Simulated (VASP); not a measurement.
Set up this calculation in VASP 6.6.1, as the native input.

* Task: relaxation of cell and atoms
* Functional: PBE
* Potentials or basis: VASP PAW PBE potentials, release 64 (Ca_sv, Cl)
* Cutoff: 600 eV
* k mesh: 4 × 4 × 4
* Occupations: gaussian, width 0.1 eV
* Spin: no spin polarisation
* Dipole correction: no
* Further INCAR settings: ALGO = Normal; EDIFF = 1e-06; IBRION = 2; EDIFFG = -0.04; NSW = 90; ISIF = 3

The structure of Ca3Cl2 lies in POSCAR:

```
Ca3Cl2
1.0
    6.1291885630      0.0000000000      0.0000000000
    0.0000000000      4.0466241737      2.9382009356
    0.0000000000     -4.0466241737      2.9382009356
Ca Cl
3 2
Direct
    0.0000000000      0.3018416561      0.3018416561
    0.5000000000      0.7293577402      0.1880732205
    0.5000000000      0.1880732205      0.7293577402
    0.0000000000      0.5826739629      0.0131772437
    0.0000000000      0.0131772437      0.5826739629
```

The cell was generated, and may not be a known phase.

One way to write it, as run:

INCAR

```
  PREC = Accurate
  ENCUT = 600
  EDIFF = 1E-6
  ISMEAR = 0
  SIGMA = 0.1
  LREAL = F
  LASPH = T
  NELM = 80
  ALGO = Normal
  ISIF = 3
  LWAVE = F
  LCHARG = F
  GGA = PE
  IBRION = 2
  NSW = 90
  EDIFFG = -0.04
```

KPOINTS

```
Automatic mesh
0
Gamma
  4 4 4
```

Potentials or basis: VASP PAW PBE potentials, release 64 (Ca_sv, Cl).

Command:

```bash
$ cat potpaw_PBE.64/Ca_sv/POTCAR potpaw_PBE.64/Cl/POTCAR > POTCAR
$ mpirun -np 1 vasp_std > vasp.out
```

It gave:

| Property | Result |
| --- | --- |
| Relaxed volume | 35.48 Å³/atom |
| Relaxed cell | a = 5.694 Å, b = 5.582 Å, c = 5.582 Å, α = 90.13°, β = 90.00°, γ = 90.00° |
| Space group after relaxing (to 0.1 Å) | Amm2 (No. 38) |
| Energy gained by relaxing | 563.6 meV/atom |
| Ionic steps | 76 |
| Pressure after relaxing | 0.1 GPa |
| Largest force after relaxing | 0.030 eV/Å |
| Band gap on the k mesh | zero (bands 22 and 23 overlap by 0.48 eV) |

Caveat: the volume moved by over 15 % at a fixed basis, so the end points are rough.

Wall time 38 min on 1 thread of Intel(R) Xeon(R) 6975P-C (Granite Rapids), on a shared host, peak memory 0.32 GiB.
